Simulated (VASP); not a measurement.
# Cr (Pm-3m) in VASP: further runs, part 2 of 2

VASP 6.6.1.

## Step 3: Relaxation of cell and atoms, r2SCAN

This run uses another cell than the first one, of 12.95 Å³/atom.

The input, POSCAR:

```
Cr
1.0
    2.3484326893      0.0000000000      0.0000000000
    0.0000000000      2.3484326893      0.0000000000
    0.0000000000      0.0000000000      2.3484326893
Cr
1
Direct
    0.0000000000      0.0000000000      0.0000000000
```

The input, INCAR.step1:

```
ALGO = Normal
EDIFF = 1E-5
EDIFFG = -0.005
ENCUT = 550
GGA = PE
GGA_COMPAT = F
IBRION = 2
ISIF = 3
ISMEAR = -1
LASPH = T
LCHARG = F
LREAL = F
LWAVE = T
NELM = 120
NELMIN = 4
NSW = 100
PREC = Accurate
SIGMA = 0.1
```

The input, INCAR.step2:

```
ALGO = Normal
EDIFF = 1E-7
EDIFFG = -0.01
ENCUT = 550
GGA_COMPAT = F
IBRION = 2
ISIF = 3
ISMEAR = -1
ISTART = 1
LASPH = T
LCHARG = F
LMIXTAU = T
LREAL = F
LWAVE = F
METAGGA = R2SCAN
NELM = 120
NELMIN = 4
NSW = 80
PREC = Accurate
SIGMA = 0.1
```

The input, KPOINTS:

```
k-points
0
Gamma
  13 13 13
```

Potentials or basis: VASP PAW PBE potentials, release 64 (Cr_pv).

The run is started by

```bash
> cat potpaw_PBE.64/Cr_pv/POTCAR > POTCAR
> cp INCAR.step1 INCAR
> mpirun -np 1 vasp_std > vasp.out
> cp INCAR.step2 INCAR
> mpirun -np 1 vasp_std > vasp.out
```

OUTCAR:

```text
EDIFF = 1E-7
   EDIFFG = -0.01
   ENCUT = 550
   IBRION = 2
   ISIF = 3
   ISMEAR = -1
   ISTART = 1
   LASPH = T
   LREAL = F
   METAGGA = R2SCAN
   NELM = 120
   NELMIN = 4
   NSW = 80
   PREC = Accurate

 ion  position               nearest neighbor table
   1  0.000  0.000  0.000-

  LATTYP: Found a simple cubic cell.
 ALAT       =     2.3484326893

  Lattice vectors:

 A1 = (   2.3484326893,   0.0000000000,   0.0000000000)
 A2 = (   0.0000000000,   2.3484326893,   0.0000000000)
 A3 = (   0.0000000000,   0.0000000000,   2.3484326893)

Analysis of symmetry for initial positions (statically):
=====================================================================
 Subroutine PRICEL returns:
 Original cell was already a primitive cell.

 Routine SETGRP: Setting up the symmetry group for a
 simple cubic supercell.
[... 211 lines left out ...]
  band No.  band energies     occupation
      1     -33.5101      2.00000
      2     -33.5101      2.00000
      3     -33.5101      2.00000
      4       2.4256      2.00000
      5       6.7829      2.00000
      6       6.7829      2.00000
      7      13.4835      0.00000
      8      13.4836      0.00000
      9      13.4836      0.00000
     10      14.3427      0.00000
[... 333 lines left out ...]
--------------------------------------- Ionic step        3  -------------------------------------------

 number of electron      11.9999993 magnetization

 Free energy of the ion-electron system (eV)
  ---------------------------------------------------
  ext. energy  EPLUGINS =         0.00000000
  ---------------------------------------------------
  free energy    TOTEN  =       -13.75058395 eV

  energy without entropy =      -13.71104438  energy(sigma->0) =      -13.73081416

 E-fermi :   9.9937     XC(G=0): -14.2762

 val. band max:        9.9880786411   @ k =   0.3077   0.3077   0.0000
 cond. band min:      10.0040945195   @ k =   0.4615   0.3846   0.1538
 fundamental gap:      0.0160158784
 Fermi energy:         9.9937139340

 k-point     1 :       0.0000    0.0000    0.0000
  band No.  band energies     occupation
      1     -34.1573      2.00000
      2     -34.1573      2.00000
      3     -34.1572      2.00000
      4       1.9914      2.00000
      5       6.3867      2.00000
      6       6.3868      2.00000
      7      12.7451      0.00000
      8      12.7452      0.00000
      9      12.7452      0.00000
     10      13.6640      0.00000
[... 327 lines left out ...]
  FREE ENERGIE OF THE ION-ELECTRON SYSTEM (eV)
  ---------------------------------------------------
  free  energy   TOTEN  =       -13.7505839462 eV

  energy  without entropy=      -13.7110443796  energy(sigma->0) =      -13.73081416

 reached required accuracy - stopping structural energy minimisation
```

OUTCAR.step1:

```text
EDIFF = 1E-5
   EDIFFG = -0.005
   ENCUT = 550
   GGA = PE
   IBRION = 2
   ISIF = 3
   ISMEAR = -1
   LASPH = T
   LREAL = F
[... 596 lines left out ...]
  -------------------------------------------------------------------------------------
  Total        0.0027623      0.0027623      0.0027623     -0.0000000     -0.0000000     -0.0000000
  in kB        0.3462130      0.3462130      0.3462130     -0.0000000     -0.0000000     -0.0000000
  external PRESSURE =       0.3462130 kB  Pullay stress =       0.0000000 kB
[... 16 lines left out ...]
  FREE ENERGIE OF THE ION-ELECTRON SYSTEM (eV)
  ---------------------------------------------------
  free  energy   TOTEN  =        -8.5290705573 eV

  energy  without entropy=       -8.4914706360  energy(sigma->0) =       -8.51027060

 reached required accuracy - stopping structural energy minimisation
```

Run time: 2.6 min. Hardware: 1 thread of Intel Xeon (Emerald Rapids), shared host; peak memory 0.13 GiB.

Results:

```yaml
Free_energy: -13.7506 eV
Relaxed_volume: 12.51 Å³/atom
Relaxed_cell: a = 2.322 Å, b = 2.322 Å, c = 2.322 Å, α = 90.00°, β = 90.00°, γ = 90.00°
Space_group_after_relaxing_to_0.1_Å: Pm-3m (No. 221)
Energy_gained_by_relaxing: 9.3 meV/atom
Ionic_steps: 3
Pressure_after_relaxing: -0.1 GPa
Band_gap_on_the_k_mesh: zero (bands 6 and 7 overlap by 1.76 eV)
```

The path:
```csv
step,energy change (eV),largest force (eV/Å),pressure (GPa),volume (Å³)
1,0.0000,0.0000,-6.54,12.95
2,0.0056,0.0000,9.49,11.99
3,-0.0093,0.0000,-0.06,12.51
```

Final structure:
```
CELL_PARAMETERS angstrom
2.32161 0.00000 0.00000
0.00000 2.32161 0.00000
0.00000 0.00000 2.32161
ATOMIC_POSITIONS crystal
Cr 0.00000 0.00000 0.00000
```

Levels at points of the mesh, in eV from the Fermi level:
| k point | band 3 | band 4 | band 5 | band 6 | band 7 | band 8 | band 9 | band 10 |
| --- | --- | --- | --- | --- | --- | --- | --- | --- |
| (0.00, 0.00, 0.00) | -44.15 | -8.00 | -3.61 | -3.61 | 2.75 | 2.75 | 2.75 | 3.67 |

Caveat: the PAW data sets were made with another functional, which shifts forces and pressure a little; the run has no spin polarisation. Spin polarisation is off, so any magnetic state and its effect on volume and gap are missing.

## Step 4: Single point, r2SCAN (11.45 Å³/atom)

This run uses another cell than the first one, of 11.45 Å³/atom.

The input, POSCAR:

```
Cr
1.0
    2.2541328728      0.0000000000      0.0000000000
    0.0000000000      2.2541328728      0.0000000000
    0.0000000000      0.0000000000      2.2541328728
Cr
1
Direct
    0.0000000000      0.0000000000      0.0000000000
```

The input, INCAR.step1:

```
SYSTEM = Cr
  PREC = Accurate
  ENCUT = 550
  ISMEAR = -1
  SIGMA = 0.1
  LREAL = .False.
  LASPH = .True.
  NELM = 120
  NBANDS = 12
  GGA = PE
  ALGO = Normal
  EDIFF = 1E-5
  LWAVE = .True.
  LCHARG = .False.
  GGA_COMPAT = .False.
```

The input, INCAR.step2:

```
SYSTEM = Cr
  PREC = Accurate
  ENCUT = 550
  EDIFF = 1E-6
  ISMEAR = -1
  SIGMA = 0.1
  LREAL = .False.
  LASPH = .True.
  NELM = 120
  ALGO = Normal
  ISIF = 2
  LWAVE = .False.
  LCHARG = .False.
  METAGGA = R2SCAN
  LMIXTAU = .True.
  NBANDS = 12
  ISTART = 1
  GGA_COMPAT = .False.
```

The input, KPOINTS:

```
regular mesh
0
Gamma
  15 15 15
  0 0 0
```

The run is started by

```bash
> cat potpaw_PBE.64/Cr_pv/POTCAR > POTCAR
> cp INCAR.step1 INCAR
> mpirun -np 1 vasp_std > vasp.out
> cp INCAR.step2 INCAR
> mpirun -np 1 vasp_std > vasp.out
```

Wall time 46 s (1 thread of Intel Xeon 8481C, shared host); peak memory 0.13 GiB.

It converged, with:

```yaml
Free_energy: -13.6706 eV
Pressure: 23.0 GPa
Band_gap_on_the_k_mesh: zero (bands 6 and 7 overlap by 2.19 eV)
```

Levels at points of the mesh, in eV from the Fermi level:
| k point | band 4 | band 5 | band 6 | band 7 | band 8 | band 9 |
| --- | --- | --- | --- | --- | --- | --- |
| (0.00, 0.00, 0.00) | -8.28 | -3.98 | -3.98 | 3.12 | 3.12 | 3.12 |

Caveat: the cell stands under pressure; the PAW data sets were made with another functional, which shifts forces and pressure a little; the run has no spin polarisation.

## Step 5: Single point, r2SCAN (10.96 Å³/atom)

This run uses another cell than the first one, of 10.96 Å³/atom.

The input, POSCAR:

```
Cr
1.0
    2.2209790440      0.0000000000      0.0000000000
    0.0000000000      2.2209790440      0.0000000000
    0.0000000000      0.0000000000      2.2209790440
Cr
1
Direct
    0.0000000000      0.0000000000      0.0000000000
```

The input, INCAR.step1:

```
SYSTEM = Cr
  PREC = Accurate
  ENCUT = 550
  ISMEAR = -1
  SIGMA = 0.1
  LREAL = .FALSE.
  LASPH = .TRUE.
  NELM = 120
  NBANDS = 12
  GGA = PE
  ALGO = Normal
  EDIFF = 1E-5
  LWAVE = .TRUE.
  LCHARG = .FALSE.
  GGA_COMPAT = .FALSE.
```

The input, INCAR.step2:

```
SYSTEM = Cr
  PREC = Accurate
  ENCUT = 550
  EDIFF = 1E-6
  ISMEAR = -1
  SIGMA = 0.1
  LREAL = .FALSE.
  LASPH = .TRUE.
  NELM = 120
  ALGO = Normal
  ISIF = 2
  LWAVE = .FALSE.
  LCHARG = .FALSE.
  METAGGA = R2SCAN
  LMIXTAU = .TRUE.
  NBANDS = 12
  ISTART = 1
  GGA_COMPAT = .FALSE.
```

The input, KPOINTS:

```
Automatic mesh
0
G
  15 15 15
  0 0 0
```

The run is started by

```bash
> cat potpaw_PBE.64/Cr_pv/POTCAR > POTCAR
> cp INCAR.step1 INCAR
> mpirun -np 1 vasp_std > vasp.out
> cp INCAR.step2 INCAR
> mpirun -np 1 vasp_std > vasp.out
```

It took 44 s on 1 thread of Intel Xeon 8481C, shared host; peak memory 0.13 GiB.

It converged, with:

```
Free energy            : -13.5777 eV
Pressure               : 37.0 GPa
Band gap on the k mesh : zero (bands 6 and 7 overlap by 2.32 eV)
```

Levels at points of the mesh, in eV from the Fermi level:
| k point | band 2 | band 3 | band 4 | band 5 | band 6 | band 7 | band 8 | band 9 | band 10 | band 11 |
| --- | --- | --- | --- | --- | --- | --- | --- | --- | --- | --- |
| (0.00, 0.00, 0.00) | -43.91 | -43.91 | -8.42 | -4.20 | -4.20 | 3.29 | 3.29 | 3.29 | 4.05 | 22.74 |

Caveat: the cell stands under pressure; the PAW data sets were made with another functional, which shifts forces and pressure a little; the run has no spin polarisation.

## Step 6: Single point, r2SCAN, non-collinear spin, zero start, spin-orbit coupling

This run uses another cell than the first one, of 12.45 Å³/atom.

The input, POSCAR:

```
Cr
1.0
    2.3176627286      0.0000000000      0.0000000000
    0.0000000000      2.3176627286      0.0000000000
    0.0000000000      0.0000000000      2.3176627286
Cr
1
Direct
    0.0000000000      0.0000000000      0.0000000000
```

The input, INCAR.step1:

```
ALGO = Normal
EDIFF = 1E-5
ENCUT = 550
GGA = PE
GGA_COMPAT = False
ISMEAR = -1
LASPH = True
LCHARG = False
LMAXMIX = 4
LREAL = False
LSORBIT = True
LWAVE = True
MAGMOM = 0 0 0
NBANDS = 23
NELM = 200
PREC = Accurate
SIGMA = 0.1
```

The input, INCAR.step2:

```
ALGO = Normal
EDIFF = 1E-6
ENCUT = 550
GGA_COMPAT = False
ISIF = 2
ISMEAR = -1
ISTART = 1
LASPH = True
LCHARG = False
LMAXMIX = 4
LMIXTAU = True
LORBIT = 11
LORBMOM = True
LREAL = False
LSORBIT = True
LWAVE = False
MAGMOM = 0 0 0
METAGGA = R2SCAN
NBANDS = 23
NELM = 200
PREC = Accurate
SIGMA = 0.1
```

The input, KPOINTS:

```
k-points
0
Gamma
  13 13 13
```

Potentials or basis: VASP PAW PBE potentials, release 64 (Cr_pv).

The run is started by

```bash
> cat potpaw_PBE.64/Cr_pv/POTCAR > POTCAR
> cp INCAR.step1 INCAR
> mpirun -np 1 vasp_ncl > vasp.out
> cp INCAR.step2 INCAR
> mpirun -np 1 vasp_ncl > vasp.out
```

It took 2.2 min on 1 thread of Intel Xeon 8481C, shared host; peak memory 0.19 GiB.

The run converged. Its results:

```
Free energy                                           : -13.7612 eV
Pressure                                              : 1.0 GPa
Net moment                                            : 0.00 μB per cell
Valence electrons inside the program's atomic spheres : Cr 11.36
```

Moments on the atoms (μB; x, y, z):
```
Cr  0.00 0.00 0.00
```

Caveat: the PAW data sets were made with another functional, which shifts forces and pressure a little.

## Step 7: The runs side by side

```csv
task,spin,cell,k mesh,gap on the mesh (eV),pressure (GPa)
relaxation of cell and atoms,off,"relaxed from a = 2.348 Å, 1 atom",13 × 13 × 13,none,-0.1
single point,off,"a = 2.254 Å, 1 atom",15 × 15 × 15,none,23.0
single point,off,"a = 2.221 Å, 1 atom",15 × 15 × 15,none,37.0
single point,"non-collinear, zero start, SOC","a = 2.318 Å, 1 atom",13 × 13 × 13,-,1.0
```

Alike in all rows: level r2SCAN; potentials or basis VASP PAW PBE potentials, release 64 (Cr_pv); cutoff (eV) 550; smearing fermi-dirac 0.1 eV.

Caveats: the PAW data sets were made with another functional, which shifts forces and pressure a little; the cell stands under pressure (at least some runs).

Absolute energies hang on the potentials; compare differences alone.

The gap in the log of VASP goes by the Fermi energy; the results here count the filled bands.